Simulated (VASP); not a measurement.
A run of VASP 6.6.1 is set up as follows.

File INCAR:

```
PREC     = Accurate       # precision mode
ENCUT    = 520            # plane-wave cutoff, eV
EDIFF    = 1E-6           # SCF threshold, eV
ISMEAR   = 0              # smearing method
SIGMA    = 0.05           # smearing width, eV
LREAL    = Auto         
LASPH    = T              # aspherical terms in the spheres
NELM     = 80             # most SCF steps
ALGO     = Normal         # electronic algorithm
ISIF     = 2              # what is computed and relaxed
LWAVE    = F              # write WAVECAR
LCHARG   = F              # write CHGCAR
GGA      = PE             # functional
NBANDS   = 46             # bands
```

Contents of KPOINTS:

```
Automatic mesh
0
Gamma
  6 6 6
```

File POSCAR:

```
SiC
1.0
    1.5458832036     -2.6775482513      5.0740211774
    1.5458832036     -2.6775482513     -5.0740211774
    3.0917664074      5.3550965026      0.0000000000
Si C
8 8
Direct
    0.3356150990      0.3310515677      0.1666666667
    0.8356150990      0.8310515677      0.1666666667
    0.3356150990      0.3310515677      0.6666666667
    0.8356150990      0.8310515677      0.6666666667
    0.9189484323      0.4143849010      0.3333333333
    0.4189484323      0.9143849010      0.3333333333
    0.9189484323      0.4143849010      0.8333333333
    0.4189484323      0.9143849010      0.8333333333
    0.5235515677      0.1431150990      0.1666666667
    0.0235515677      0.6431150990      0.1666666667
    0.5235515677      0.1431150990      0.6666666667
    0.0235515677      0.6431150990      0.6666666667
    0.1068849010      0.2264484323      0.3333333333
    0.6068849010      0.7264484323      0.3333333333
    0.1068849010      0.2264484323      0.8333333333
    0.6068849010      0.7264484323      0.8333333333
```

Potentials or basis: VASP PAW PBE potentials, release 64 (Si, C).

Command:

```bash
$ cat potpaw_PBE.64/Si/POTCAR potpaw_PBE.64/C/POTCAR > POTCAR
$ mpirun -np 1 vasp_std > vasp.out
```

**Question.** Estimate the largest force.

**Answer.** 0.004 eV/Å.

**Question.** What does it give for the band gap on the k mesh?

**Answer.** 2.30 eV.

**Question.** What does it give for the pressure?

**Answer.** 0.0 GPa.

Forces in eV/Å, atoms in the order of the input:
```
Si   0.000  0.000  0.004
Si   0.000  0.000  0.004
Si   0.000  0.000  0.004
Si   0.000  0.000  0.004
Si   0.000  0.000  0.004
Si   0.000  0.000  0.004
Si   0.000  0.000  0.004
Si   0.000  0.000  0.004
C    0.000  0.000 -0.004
C    0.000  0.000 -0.004
C    0.000  0.000 -0.004
C    0.000  0.000 -0.004
C    0.000  0.000 -0.004
C    0.000  0.000 -0.004
C    0.000  0.000 -0.004
C    0.000  0.000 -0.004
```

A k mesh can miss the band edges.

Time and hardware: the PBE single point behind this (16 atoms in its input) took 8.9 min of wall time on one MPI rank of Intel Xeon Platinum 8488C (Sapphire Rapids). The host was shared with other jobs, which can slow a run.
